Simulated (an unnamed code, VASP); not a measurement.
Two plane-wave programs on P

```
CELL_PARAMETERS angstrom
3.31741 0.00000 -4.19717
3.31741 0.00000 4.19717
-1.65871 -5.14536 0.00000
ATOMIC_POSITIONS crystal
P 0.58908 0.51620 0.21057
P 0.08908 0.01620 0.21057
P 0.01620 0.58908 0.21057
P 0.51620 0.08908 0.21057
P 0.41092 0.48380 0.78943
P 0.91092 0.98380 0.78943
P 0.98380 0.41092 0.78943
P 0.48380 0.91092 0.78943
```

Alike in both runs: functional PBEsol; k mesh 6 × 6 × 6; occupations gaussian, width 0.1 eV; no spin polarisation.

The unnamed code relaxed the structure, and its values are those at the end. VASP's run is a single point on that final structure, the one shown.

```csv
,VASP,unnamed code
version,VASP 6.6.1,unnamed code
potentials or method,"VASP PAW PBE potentials, release 64 (P)","scalar-relativistic, plane waves, PAW"
plane-wave cutoff (eV),520,420
valence electrons in the cell,40,40
```

VASP gave:

```
gap on the k mesh at the Fermi level (eV) : none
pressure (GPa)                            : -0.1
rms of the force components (eV/Å)        : 0.018
```

Task: Estimate the unnamed code's values.

Result: gap on the k mesh at the Fermi level (eV): none; pressure (GPa): 0.0; rms of the force components (eV/Å): 0.001.

VASP's potentials were made for PBE, not for PBEsol. A gap of «none» marks a metal or a gap that the smearing closes.

Time and hardware:

|  | unnamed code | VASP |
| --- | --- | --- |
| wall time | 18 s | not given |
| run on | 1 thread | 1 core |
| processor | Intel Xeon 6975P-C (Granite Rapids) | Intel Xeon 6975P-C (Granite Rapids) |
| launch command | `dft run input.yaml --threads 1 --pin off --max-ram 2560MiB --backend cpu --events-out ev --progress --plain --runs-dir out` | `mpirun -np 1 vasp_std > vasp.out` |

Each time is that of a single run on a host shared with other jobs, which can slow it. The unnamed code's time covers its whole relaxation, of 2 steps. The unnamed code was a development build. These times show the scale of the cost.
